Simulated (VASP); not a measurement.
Wanted: the native input for a VASP 6.6.1 run.

* Task: single point
* Functional: PBE
* Potentials or basis: VASP PAW PBE potentials, release 64 (Mn_pv, Ge_d)
* Cutoff: 500 eV
* k mesh: 4 × 4 × 3
* Occupations: gaussian, width 0.2 eV
* Spin: collinear spin, ferromagnetic start
* Starting moments: [4.0, 0.0, 0.0, 0.0, 0.0, 0.0] μB
* Dipole correction: no
* Further INCAR settings: ALGO = Normal; EDIFF = 1e-06; NBANDS = 54

The structure of MnGe5 lies in POSCAR:

```
MnGe5
1.0
    4.3010246044      0.0000000000      0.0000000000
    0.0000000000      4.3010246044      0.0000000000
    0.0000000000      0.0000000000      6.2225894247
Mn Ge
1 5
Direct
    0.0000000000      0.0000000000      0.0000000000
    0.0000000000      0.5000000000      0.7813771626
    0.5000000000      0.5000000000      0.5000000000
    0.5000000000      0.0000000000      0.7813771626
    0.0000000000      0.5000000000      0.2186228374
    0.5000000000      0.0000000000      0.2186228374
```

One way to write it, as run:

INCAR

```
ALGO = Normal
EDIFF = 1E-6
ENCUT = 500
GGA = PE
GGA_COMPAT = F
ISIF = 2
ISMEAR = 0
ISPIN = 2
LASPH = T
LCHARG = F
LMAXMIX = 4
LORBIT = 11
LREAL = F
LWAVE = F
MAGMOM = 4 0 0 0 0 0
NBANDS = 54
NELM = 200
PREC = Accurate
SIGMA = 0.2
```

KPOINTS

```
k-points
0
Gamma
  4 4 3
```

Potentials or basis: VASP PAW PBE potentials, release 64 (Mn_pv, Ge_d).

Command:

```console
$ cat potpaw_PBE.64/Mn_pv/POTCAR potpaw_PBE.64/Ge_d/POTCAR > POTCAR
$ mpirun -np 1 vasp_std > vasp.out
```

Results of the run:

| Property | Result |
| --- | --- |
| Pressure | -0.4 GPa |
| Largest force | 0.075 eV/Å |
| Net moment | 2.06 μB per cell |
| Site moments | Mn +2.15; Ge -0.03, -0.00 (each value once) μB |
| Valence electrons inside the program's atomic spheres | Mn 11.79; Ge 12.26 |

Caveat: the k points lie up to 0.37 Å⁻¹ apart.

Wall time 2.3 min on 1 thread of Oxide Virtual Turin-like Processor, with other jobs on the host, peak memory 0.27 GiB.
